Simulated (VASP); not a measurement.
**KCl: single point with PBE**

KCl:

```
K Cl
1.0
     3.77081    0.00000    0.00000
     0.00000    3.77081    0.00000
     0.00000    0.00000    3.77081
K Cl
1 1
Direct
  0.00000 0.00000 0.00000
  0.50000 0.50000 0.50000
```

```json
{
  "Program": "VASP 6.6.1",
  "Task": "single point",
  "Functional": "PBE",
  "Potentials or basis": "VASP PAW PBE potentials, release 64 (K_sv, Cl)",
  "Cutoff": "500 eV",
  "k mesh": "4 × 4 × 4",
  "Occupations": "gaussian, width 0.01 eV",
  "Spin": "no spin polarisation",
  "Dipole correction": "no",
  "Further INCAR settings": "ALGO = Normal; EDIFF = 1e-06; NBANDS = 15"
}
```

```json
{"Pressure": "1.1 GPa", "Band gap on the k mesh": "5.03 eV (least direct gap 5.24 eV)"}
```

Levels at points of the mesh, in eV from the valence-band top:
```csv
k point,band 4,band 5,band 6,band 7,band 8,band 9,band 10,band 11,band 12,band 13
"(0.00, 0.00, 0.00)",-11.35,-11.35,-0.21,-0.21,-0.21,5.03,6.52,6.52,10.78,10.78
"(0.50, 0.00, 0.00)",-11.31,-11.19,-1.90,-0.24,-0.24,7.94,7.97,8.54,10.16,10.68
"(0.50, 0.50, 0.00)",-11.61,-11.29,-1.27,-1.27,0.00,6.22,7.35,8.99,8.99,11.78
"(0.50, 0.50, 0.50)",-11.55,-11.55,-1.44,-1.44,-1.44,8.98,8.98,8.98,10.12,10.12
```

Run time: 13 s on 1 thread of Intel Xeon 8259CL, with other jobs on the host, peak memory 0.15 GiB.

A k mesh can miss the band edges.
